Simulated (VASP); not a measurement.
# Si8GeO16 (a cell with a defect) in VASP: further runs

Si8GeO16 (a cell with a defect) is run at these levels: PBE+D3(BJ); tasks: single point.

All numbers are computed with VASP 6.6.1; they aren't measurements. Logs are shortened: lines on timing, memory, paths and dates and some standing lists are left out, and cuts for length are marked.

## Step 1: The cell of the first run

The cell holds a defect, 25 atoms: a = 7.054 Å, b = 7.054 Å, c = 6.970 Å, α = 90.00°, β = 90.00°, γ = 90.00°.

## Step 2: Single point, PBE+D3(BJ)

INCAR reads:

```
SYSTEM = Si8GeO16
PREC = Accurate
ENCUT = 520
EDIFF = 1E-6
ISMEAR = -1
SIGMA = 0.05
LREAL = .False.
LASPH = .True.
NELM = 120
ALGO = Normal
ISIF = 2
LWAVE = .False.
LCHARG = .False.
GGA = PE
IVDW = 12
NBANDS = 89
GGA_COMPAT = .False.
```

KPOINTS reads:

```
regular mesh
0
Gamma
  1 1 1
  0 0 0
```

POSCAR reads:

```
Si8GeO16
1.0
   -4.9877000000     -4.9877000000      0.0000000000
    4.9877000000     -4.9877000000      0.0000000000
    0.0000000000      0.0000000000      6.9697000000
Si O Ge
8 16 1
Direct
    0.2542855424      0.4852938228      0.0504325868
    0.0591454979      0.2314493654      0.3311189865
    0.7482707460      0.4847625158      0.5238245549
    0.0101148826      0.7320909437      0.7683257529
    0.7871263308      0.0422539447      0.0216652080
    0.5712252140      0.7290334222      0.2416459819
    0.3146239750     -0.0716863484      0.5471254143
    0.5148465224      0.2216652966      0.7778527053
    0.4076027026      0.6451069631      0.1083834311
    0.9101389418      0.3275257133      0.5026041293
    0.5588748321      0.3787116306      0.5998393044
    0.0720672855      0.6090683080      0.9626813206
    0.8123684263      0.6462798484      0.6815070950
    0.7233293903      0.5442087535      0.3084494311
    0.1971650260      0.3971169076      0.2458642409
    0.3378009904      0.3435751950      0.8869391796
    0.9250957355      0.1374982457      0.1744264459
    0.4934639212      0.8172805101      0.4542376286
    0.1625699220      0.7567115103      0.6131253856
    0.6380095034      0.2031798224      0.9769287057
    0.3664013473      0.0275076689      0.7345509850
    0.2027688113      0.0745935000      0.4113232994
    0.6687150390      0.8811776971      0.1171499491
    0.9348898290      0.9427692123      0.8470809361
    0.7588367384      1.0584938950      0.5731810551
```

Potentials or basis: VASP PAW PBE potentials, release 64 (Si, O, Ge_d).

Command:

```console
cat potpaw_PBE.64/Si/POTCAR potpaw_PBE.64/O/POTCAR potpaw_PBE.64/Ge_d/POTCAR > POTCAR
mpirun -np 1 vasp_gam > vasp.out
```

OUTCAR:

```text
SYSTEM = Si8GeO16
   PREC = Accurate
   ENCUT = 520
   EDIFF = 1E-6
   ISMEAR = -1
   LREAL = .False.
   LASPH = .True.
   NELM = 120
   ISIF = 2
   GGA = PE
   IVDW = 12
 IVDW          = 12

 ion  position               nearest neighbor table
   1  0.254  0.485  0.050-  15 1.55   9 1.61  16 1.63  12 1.67   2 2.99   6 3.12   4 3.14
   2  0.059  0.231  0.331-  17 1.59  22 1.60  15 1.63  10 1.73  25 2.97   1 2.99   3 3.13
   3  0.748  0.485  0.524-  14 1.57  10 1.60  11 1.62  13 1.65   6 2.90  25 3.03   8 3.05   4 3.06
                             2 3.13
   4  0.010  0.732  0.768-  19 1.54  13 1.64  12 1.67  24 1.67   7 2.98   3 3.06   1 3.14
   5  0.787  0.042  0.022-  23 1.56  20 1.58  17 1.59  24 1.75   8 2.86   6 3.09
   6  0.571  0.729  0.242-  23 1.54   9 1.60  18 1.70  14 1.75   3 2.90   5 3.09   1 3.12   7 3.13

   7  0.315  0.928  0.547-  21 1.53  22 1.61  18 1.62  19 1.68   8 2.98   4 2.98   6 3.13
   8  0.515  0.222  0.778-  20 1.64  11 1.69  16 1.70  21 1.75  25 2.51   5 2.86   7 2.98   3 3.05

   9  0.408  0.645  0.108-   6 1.60   1 1.61
  10  0.910  0.328  0.503-   3 1.60   2 1.73  25 2.23
  11  0.559  0.379  0.600-   3 1.62   8 1.69
  12  0.072  0.609  0.963-   4 1.67   1 1.67
  13  0.812  0.646  0.682-   4 1.64   3 1.65
  14  0.723  0.544  0.308-   3 1.57   6 1.75
  15  0.197  0.397  0.246-   1 1.55   2 1.63
  16  0.338  0.344  0.887-   1 1.63   8 1.70
  17  0.925  0.137  0.174-   2 1.59   5 1.59
  18  0.493  0.817  0.454-   7 1.62   6 1.70
  19  0.163  0.757  0.613-   4 1.54   7 1.68
  20  0.638  0.203  0.977-   5 1.58   8 1.64
  21  0.366  0.028  0.735-   7 1.53   8 1.75
  22  0.203  0.075  0.411-   2 1.60   7 1.61
  23  0.669  0.881  0.117-   6 1.54   5 1.56
  24  0.935  0.943  0.847-   4 1.67   5 1.75  25 2.42
  25  0.759  0.058  0.573-  10 2.23  24 2.42   8 2.51   2 2.97   3 3.03

  LATTYP: Found a simple tetragonal cell.
 ALAT       =     7.0536729850
 C/A-ratio  =     0.9880951406

  Lattice vectors:

 A1 = (  -4.9877000000,  -4.9877000000,   0.0000000000)
 A2 = (   4.9877000000,  -4.9877000000,   0.0000000000)
 A3 = (   0.0000000000,   0.0000000000,   6.9697000000)

Analysis of symmetry for initial positions (statically):
=====================================================================
 Subroutine PRICEL returns:
 Original cell was already a primitive cell.

 Routine SETGRP: Setting up the symmetry group for a
 simple tetragonal supercell.

 Subroutine GETGRP returns: Found  1 space group operations
 (whereof  1 operations were pure point group operations)
 out of a pool of 16 trial point group operations.

The static configuration has the point symmetry C_1 .

Analysis of symmetry for dynamics (positions and initial velocities):
=====================================================================
 Subroutine PRICEL returns:
[... 142 lines left out ...]
   NELECT =     142.0000    total number of electrons
   NUPDOWN=      -1.0000    fix difference up-down
   EMIN   =  10.00;   EMAX   =-10.00  energy-range for DOS
   EFERMI =   0.00;   METHOD = LEGACY
   ISMEAR =    -1;   SIGMA  =   0.05  broadening in eV -4-tet -1-fermi 0-gaus
   EFERMI_NEDOS =   21; number of points for ismear=-14 and -15
   IALGO  =     38    algorithm
   IMIX   =      4    mixing-type and parameters
     AMIX     =   0.40;   BMIX     =  1.00
     AMIX_MAG =   1.60;   BMIX_MAG =  1.00
  volume/ion in A,a.u.               =      13.87        93.61
  Fermi-wavevector in a.u.,A,eV,Ry     =   1.215690  2.297320 20.108067  1.477901
  Thomas-Fermi vector in A             =   2.351068
   LORBIT       =      0    0 simple, 1 ext, 2 COOP (PROOUT), +10 PAW based schemes
   GGA     = PE    functional components
   LHFCALC =     F    Hartree Fock is set to
   AEXX    =    0.0000 exact exchange contribution
   IVDW    =    12    specifies the selected vdW correction
   LEPSILON=     F    determine dielectric tensor
   LRPA    =     F    only Hartree local field effects (RPA)
 non-spin polarized calculation
  energy-cutoff  :      520.00
  volume of cell :      346.77
 maximum number of plane-waves:      4657
 NGX is ok and might be reduce to    54

 number of electron     142.0000011 magnetization

 Free energy of the ion-electron system (eV)
  ---------------------------------------------------
  ext. energy  EPLUGINS =         0.00000000
  ---------------------------------------------------
  free energy    TOTEN  =      -187.29107907 eV

  energy without entropy =     -187.29107876  energy(sigma->0) =     -187.29107892

 E-fermi :   5.0186     XC(G=0):  -8.8327

 val. band max:        4.2067684086   @ k =   0.0000   0.0000   0.0000
 cond. band min:       5.8305001508   @ k =   0.0000   0.0000   0.0000
 fundamental gap:      1.6237317422
 Fermi energy:         5.0186335230

 k-point     1 :       0.0000    0.0000    0.0000
  band No.  band energies     occupation
      1     -20.7675      2.00000
      2     -20.7469      2.00000
      3     -20.4023      2.00000
      4     -20.3960      2.00000
      5     -20.2907      2.00000
      6     -18.9412      2.00000
[... 75 lines left out ...]
     82       9.9682      0.00000
     83      10.0285      0.00000
 [bands above 83 left out]

------------------------ aborting loop because EDIFF is reached ----------------------------------------

 Edisp (eV)   -3.46115

 E8    (eV) :    -1.1917

  FORCE on cell =-STRESS in cart. coord.  units (eV):
  Direction    XX          YY          ZZ          XY          YZ          ZX
  --------------------------------------------------------------------------------------
  -------------------------------------------------------------------------------------
  Total       2.10249    16.96274    13.80066    -0.87778     2.42070    -7.92939
  in kB       9.71404    78.37218    63.76257    -4.05557    11.18424   -36.63581
  external pressure =       50.62 kB  Pullay stress =        0.00 kB

 VOLUME and BASIS-vectors are now :
 -----------------------------------------------------------------------------
  energy-cutoff  :      520.00
  volume of cell :      346.77
      direct lattice vectors                 reciprocal lattice vectors
    -4.987700000 -4.987700000  0.000000000    -0.100246607 -0.100246607  0.000000000
     4.987700000 -4.987700000  0.000000000     0.100246607 -0.100246607  0.000000000
     0.000000000  0.000000000  6.969700000     0.000000000  0.000000000  0.143478198

 POSITION                                       TOTAL-FORCE (eV/Angst)
 -----------------------------------------------------------------------------------
      1.15220     -3.68880      0.35150         0.536470     -1.259105     -3.890703
      0.85940     -1.44940      2.30780         0.532905     -0.136022      0.592372
     -1.31430     -6.15000      3.65090         1.415130     -0.060311      2.137593
      3.60100     -3.70190      5.35500         1.002288      2.048839      3.481113
     -3.71520     -4.13670      0.15100        -2.097248     -1.749189     -1.212334
      0.78710     -6.48530      1.68420        -2.004295      2.334354      2.177919
[... 17 lines left out ...]
      0.03930     -9.36520      5.90390         2.068168     -0.145231      0.986944
     -3.49310     -4.07660      3.99490        -1.508971      0.734548      0.132639
 -----------------------------------------------------------------------------------
    total drift:                               -0.000532      0.000390      0.000099

  FREE ENERGIE OF THE ION-ELECTRON SYSTEM (eV)
  ---------------------------------------------------
  free  energy   TOTEN  =      -190.7522306635 eV

  energy  without entropy=     -190.7522303575  energy(sigma->0) =     -190.75223051
```

OSZICAR:

```text
N       E                     dE             d eps       ncg     rms          rms(c)
DAV:   1     0.161702021351E+04    0.16170E+04   -0.81653E+04   260   0.221E+03
DAV:   2     0.769894910509E+02   -0.15400E+04   -0.14191E+04   242   0.770E+02
DAV:   3    -0.194775707720E+03   -0.27177E+03   -0.26773E+03   194   0.202E+02
DAV:   4    -0.212891924465E+03   -0.18116E+02   -0.18000E+02   212   0.591E+01
DAV:   5    -0.213552123289E+03   -0.66020E+00   -0.65906E+00   228   0.106E+01    0.413E+01
DAV:   6    -0.187062367639E+03    0.26490E+02   -0.10603E+02   236   0.572E+01    0.193E+01
DAV:   7    -0.187337102345E+03   -0.27473E+00   -0.69714E+00   220   0.941E+00    0.745E+00
DAV:   8    -0.187272645974E+03    0.64456E-01   -0.44779E-01   244   0.314E+00    0.296E+00
DAV:   9    -0.187283397122E+03   -0.10751E-01   -0.11311E-01   220   0.152E+00    0.477E-01
DAV:  10    -0.187288950862E+03   -0.55537E-02   -0.19149E-02   220   0.648E-01    0.332E-01
DAV:  11    -0.187290236990E+03   -0.12861E-02   -0.27875E-03   196   0.264E-01    0.174E-01
DAV:  12    -0.187290961994E+03   -0.72500E-03   -0.79336E-04   204   0.126E-01    0.415E-02
DAV:  13    -0.187291067824E+03   -0.10583E-03   -0.13784E-04   236   0.595E-02    0.215E-02
DAV:  14    -0.187291075819E+03   -0.79950E-05   -0.27059E-05   196   0.239E-02    0.121E-02
DAV:  15    -0.187291078716E+03   -0.28967E-05   -0.44989E-06   204   0.109E-02    0.491E-03
DAV:  16    -0.187291079069E+03   -0.35263E-06   -0.10090E-06   140   0.484E-03
   1 F= -.19075223E+03 E0= -.19075223E+03  d E =-.306001E-06
```

stdout:

```text
POSCAR found type information on POSCAR SiO Ge
 POSCAR found :  3 types and      25 ions
 scaLAPACK will be used
 -----------------------------------------------------------------------------
|                                                                             |
|                                                                             |
|     You have a (more or less) 'large supercell' and for larger cells it     |
|     might be more efficient to use real-space projection operators.         |
|     Therefore, try LREAL= Auto in the INCAR file.                           |
|     Mind: For very accurate calculation, you might also keep the            |
|     reciprocal projection scheme (i.e. LREAL=.FALSE.).                      |
|                                                                             |
 -----------------------------------------------------------------------------

 LDA part: xc-table for (Slater+PW92), standard interpolation
 POSCAR, INCAR and KPOINTS ok, starting setup
 FFT: planning ... GRIDC
 FFT: planning ... GRID_SOFT
 FFT: planning ... GRID
 WAVECAR not read
 entering main loop
```

Wall time 65 s (1 thread of Intel Xeon 8481C, shared host); peak memory 0.37 GiB.

Results:

| Item | Value |
| --- | --- |
| Free energy | -190.7522 eV |
| Pressure | 5.1 GPa |
| Largest force | 4.565 eV/Å |
| Dispersion energy per atom | -0.138 eV |

Forces on the atoms (eV/Å):
```
Si   0.536 -1.259 -3.891
Si   0.533 -0.136  0.592
Si   1.415 -0.060  2.138
Si   1.002  2.049  3.481
Si  -2.097 -1.749 -1.212
Si  -2.004  2.334  2.178
Si  -0.024  3.374 -1.026
Si   0.427  1.406 -0.369
O    0.044 -0.677  0.260
O   -3.620 -0.721 -0.180
O    0.932 -0.161  0.119
O   -0.031 -0.063 -0.971
O   -0.486  0.660 -0.640
O    3.722 -1.006 -2.444
O   -0.009  2.421  2.599
O    0.983 -0.062  0.418
O   -0.320 -0.732 -0.267
O   -0.668 -0.218 -1.895
O   -1.356 -2.210 -2.474
O    0.755 -0.816 -0.018
O    0.565 -2.840  2.935
O   -0.275 -0.092 -0.340
O   -0.583 -0.031 -0.112
O    2.068 -0.145  0.987
Ge  -1.509  0.735  0.133
```

Caveat: the k points lie up to 0.90 Å⁻¹ apart, too coarse for converged energies, forces and pressures; the atoms stand as in a frame of molecular dynamics.

(Part 1 of 2 ends here.)
